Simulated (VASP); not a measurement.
Input of a VASP 6.6.1 run:

The input INCAR:

```
SYSTEM = Fe
  PREC = Accurate
  ENCUT = 520
  EDIFF = 1E-6
  ISMEAR = -1
  SIGMA = 0.1
  LREAL = .False.
  LASPH = .True.
  NELM = 100
  ALGO = Normal
  ISIF = 2
  LWAVE = .False.
  LCHARG = .False.
  GGA = B5
  ALDAX = 1.0
  AGGAX = 1.0
  AGGAC = 1.0
  ALDAC = 0.0
  NBANDS = 15
```

KPOINTS

```
regular mesh
0
Gamma
  16 16 9
  0 0 0
```

File POSCAR:

```
Fe
1.0
    2.4965129716      0.0000000000      0.0000000000
   -1.2482564858      2.1620436543      0.0000000000
    0.0000000000      0.0000000000      3.9370567515
Fe
2
Direct
    0.3333333333      0.6666666667      0.2500000000
    0.6666666667      0.3333333333      0.7500000000
```

Potentials or basis: VASP PAW PBE potentials, release 64 (Fe).

Launch:

```console
$ cat potpaw_PBE.64/Fe/POTCAR > POTCAR
$ mpirun -np 1 vasp_std > vasp.out
```

Question: What does it give for the band gap on the k mesh?

Answer: Zero (bands 8 and 9 overlap by 1.76 eV).

Question: Predict the pressure.

Answer: 0.1 GPa.

Caveat: the PAW data sets were made with another functional, which shifts forces and pressure a little; the run has no spin polarisation. Spin polarisation is off, so any magnetic state and its effect on volume and gap are missing.

Cost: the BLYP single point behind this (2 atoms in its input) took 30 s on one MPI rank of Intel Xeon 6975P-C (Granite Rapids). The host was shared, so the time is rough.
